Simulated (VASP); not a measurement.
A run of VASP 6.6.1 is set up as follows.

Contents of INCAR:

```
SYSTEM = K3CO
PREC = Accurate ; ENCUT = 520
EDIFF = 1E-7 ; ISMEAR = 0
SIGMA = 0.1 ; LREAL = .FALSE.
LASPH = .TRUE. ; NELM = 60
ALGO = Normal ; ISIF = 2
LWAVE = .FALSE. ; LCHARG = .FALSE.
GGA = PE ; NBANDS = 26
```

File KPOINTS:

```
regular mesh
0
G
  5 5 5
  0 0 0
```

File POSCAR:

```
K3CO
1.0
    4.7090547562      0.0000000000      0.0000000000
    0.0000000000      4.7090547562      0.0000000000
    0.0000000000      0.0000000000      4.7090547562
K C O
3 1 1
Direct
    0.0000000000      0.0000000000      0.5000000000
    0.0000000000      0.5000000000      0.0000000000
    0.5000000000      0.0000000000      0.0000000000
    0.5000000000      0.5000000000      0.5000000000
    0.0000000000      0.0000000000      0.0000000000
```

Potentials or basis: VASP PAW PBE potentials, release 64 (K_sv, C, O).

Command:

```console
$ cat potpaw_PBE.64/K_sv/POTCAR potpaw_PBE.64/C/POTCAR potpaw_PBE.64/O/POTCAR > POTCAR
$ mpirun -np 1 vasp_std > vasp.out
```

Predict the band gap on the k mesh.

zero (an odd number of electrons rules out a gap without spin polarisation).

What does it give for the pressure?

10.4 GPa.

Caveat: the cell stands under pressure.

The PBE single point behind this (5 atoms in its input) took 32 s on one MPI rank of Intel Xeon 8481C. The host was shared, so the time is rough.
